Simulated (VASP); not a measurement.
Input of a VASP 6.6.1 run:

Contents of INCAR:

```
SYSTEM = KNaICl
  PREC = Accurate
  ENCUT = 500
  EDIFF = 1E-6
  ISMEAR = 0
  SIGMA = 0.05
  LREAL = .False.
  LASPH = .True.
  NELM = 120
  ALGO = Normal
  ISIF = 2
  LWAVE = .False.
  LCHARG = .True.
  GGA = CA
  LELF = .True.
  LVHAR = .True.
  NBANDS = 23
  GGA_COMPAT = .False.
```

The input KPOINTS:

```
regular mesh
0
Gamma
  6 6 4
  0 0 0
```

File POSCAR:

```
KNaICl
1.0
    4.2801427302      0.0000000000      0.0000000000
    0.0000000000      4.2801427302      0.0000000000
    0.0000000000      0.0000000000      6.2691250569
K Na I Cl
1 1 1 1
Direct
    0.5000000000      0.5000000000      0.5000000000
    0.0000000000      0.0000000000      0.0000000000
    0.5000000000      0.5000000000      0.0000000000
    0.0000000000      0.0000000000      0.5000000000
```

Potentials or basis: VASP PAW LDA potentials, release 64 (K_sv, Na_pv, I, Cl).

Run with:

```console
$ cat potpaw_LDA.64/K_sv/POTCAR potpaw_LDA.64/Na_pv/POTCAR potpaw_LDA.64/I/POTCAR potpaw_LDA.64/Cl/POTCAR > POTCAR
$ mpirun -np 1 vasp_std > vasp.out
```

(1) Predict the band gap on the k mesh.

(2) Estimate the pressure.

Answers

(1) 4.16 eV (least direct gap 4.19 eV).

(2) 1.3 GPa.

Caveat: spin-orbit coupling is left out, which moves the levels of the heavy elements.

Time and hardware: the LDA single point behind this (4 atoms in its input) took 36 s of wall time on one MPI rank of Intel Xeon 8481C. The host was shared with other jobs.
